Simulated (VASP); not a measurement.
The system is Ag2O.

```
Ag O
1.0
     4.81198    0.00000    0.00000
     0.00000    4.81198    0.00000
     0.00000    0.00000    4.81198
Ag O
4 2
Direct
  0.25000 0.25000 0.25000
  0.25000 0.75000 0.75000
  0.75000 0.75000 0.25000
  0.75000 0.25000 0.75000
  0.00000 0.00000 0.00000
  0.50000 0.50000 0.50000
```

Base run:

```yaml
Program: VASP 6.6.1
Functional: LDA
Potentials_or_basis: VASP PAW LDA potentials, release 64 (Ag, O)
Cutoff: 600 eV
k_mesh: 8 × 8 × 8
Occupations: gaussian, width 0.1 eV
Spin: no spin polarisation
```

Its results: band gap on the k mesh zero (filled and empty bands touch); pressure -8.6 GPa.

Question: The run is repeated on the same cell with these changes: functional from LDA to r2SCAN; potentials or basis from VASP PAW LDA potentials, release 64 (Ag, O) to VASP PAW PBE potentials, release 64 (Ag, O); cutoff from 600 eV to 660 eV. What comes out?

Answer: Band gap on the k mesh 0.19 eV; pressure -2.8 GPa.

Caveats: semilocal functionals underestimate gaps, and a narrow one can read as zero; the cell stands under tension (at least some runs); the PAW data sets were made with another functional, which shifts forces and pressure a little (at least some runs).

A k mesh can miss the band edges.

Wall times with 6 atoms in the input: LDA single point, 3.3 min; r2SCAN single point, 14 min. They ran on one MPI rank of virtual AMD Turin. Launch command: `mpirun -np 1 vasp_std > vasp.out`. Each time covers all that its run computed. The hosts were shared with other jobs, which can slow a run.
